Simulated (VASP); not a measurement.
Write the native input for VASP 6.6.1 that does the following.

```
Task                   : single point
Functional             : PBE
Potentials or basis    : VASP PAW PBE potentials, release 64 (Ti_sv, Se)
Cutoff                 : 500 eV
k mesh                 : 10 × 10 × 10
Occupations            : fermi-dirac, width 0.1 eV
Spin                   : no spin polarisation
Dipole correction      : no
Further INCAR settings : ALGO = Normal; EDIFF = 1e-06; NBANDS = 16
```

The structure of TiSe lies in POSCAR:

```
TiSe
1.0
    3.4741550000      0.0000000000      0.0000000000
    0.0000000000      3.4741550000      0.0000000000
    0.0000000000      0.0000000000      3.4741550000
Ti Se
1 1
Direct
    0.5000000000      0.5000000000      0.5000000000
    0.0000000000      0.0000000000      0.0000000000
```

One way to write it, as run:

INCAR

```
SYSTEM = TiSe
ALGO = Normal ; EDIFF = 1E-6
ENCUT = 500 ; GGA = PE
GGA_COMPAT = .FALSE. ; ISIF = 2
ISMEAR = -1 ; LASPH = .TRUE.
LCHARG = .FALSE. ; LREAL = .FALSE.
LWAVE = .FALSE. ; NBANDS = 16
NELM = 120 ; PREC = Accurate
SIGMA = 0.1
```

KPOINTS

```
k-points
0
G
  10 10 10
  0 0 0
```

Potentials or basis: VASP PAW PBE potentials, release 64 (Ti_sv, Se).

The run is started by

```console
$ cat potpaw_PBE.64/Ti_sv/POTCAR potpaw_PBE.64/Se/POTCAR > POTCAR
$ mpirun -np 1 vasp_std > vasp.out
```

It gave:

The pressure is -16.3 GPa and the band gap on the k mesh is zero (band 9 reaches 8.01 eV, above the bottom of band 10 at 5.31 eV).

Wall time 15 s on 1 thread of Intel(R) Xeon(R) 6975P-C (Granite Rapids), on a shared host, peak memory 0.18 GiB.
